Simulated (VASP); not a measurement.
The system is LiSn2.

```
Li Sn
1.0
     4.92507    0.00000    0.00000
     0.00000    3.22908    0.00000
    -3.38420    0.00000    9.40010
Li Sn
2 4
Direct
  0.50000 0.99611 0.75000
  0.50000 0.00389 0.25000
  0.82343 0.49184 0.08798
  0.82343 0.50816 0.58798
  0.17657 0.50816 0.91202
  0.17657 0.49184 0.41202
```

* Program: VASP 6.6.1
* Task: relaxation of cell and atoms
* Functional: PBE
* Potentials or basis: VASP PAW PBE potentials, release 64 (Li_sv, Sn_d)
* Cutoff: 600 eV
* k mesh: 4 × 6 × 2
* Occupations: gaussian, width 0.1 eV
* Spin: no spin polarisation

At the start: pressure -0.3 GPa; volume 24.92 Å³/atom.

Q: How do energy, volume and symmetry change on relaxing?

A: Over 4 steps the energy falls by 4.0 meV/atom and the volume is 24.66 Å³/atom (-1.0 %); space group Cmmm (No. 65, to 0.1 Å) before and after.

The path:
| step | energy change (eV) | largest force (eV/Å) | pressure (GPa) | volume (Å³) |
| --- | --- | --- | --- | --- |
| 1 | 0.0000 | 0.2789 | -0.27 | 149.49 |
| 2 | -0.0221 | 0.0461 | -0.15 | 148.56 |
| 3 | -0.0226 | 0.0234 | -0.12 | 148.40 |
| 4 | -0.0239 | 0.0202 | 0.00 | 147.95 |

Final structure:
```cif
data_structure
_symmetry_space_group_name_H-M 'P 1'
_symmetry_Int_Tables_number 1
_cell_length_a 4.9623
_cell_length_b 3.1975
_cell_length_c 9.9731
_cell_angle_alpha 90.000
_cell_angle_beta 110.781
_cell_angle_gamma 90.000
_cell_volume 147.95
loop_
_atom_site_label
_atom_site_type_symbol
_atom_site_fract_x
_atom_site_fract_y
_atom_site_fract_z
_atom_site_occupancy
Li1 Li 0.50000 0.99683 0.75000 1
Li2 Li 0.50000 0.00317 0.25000 1
Sn1 Sn 0.82206 0.49223 0.08931 1
Sn2 Sn 0.82206 0.50777 0.58931 1
Sn3 Sn 0.17794 0.50777 0.91069 1
Sn4 Sn 0.17794 0.49223 0.41069 1
```

Caveat: the cutoff is under 1.25 times the usual one of these potentials, so pressure, stress and relaxed cells hold a basis-set (Pulay) error.

Time and hardware: the PBE cell relaxation behind this (6 atoms in its input) took 31 min (wall time) on one MPI rank of Intel Xeon Platinum 8488C (Sapphire Rapids). The command was `mpirun -np 1 vasp_std > vasp.out`. The host was shared with other jobs.
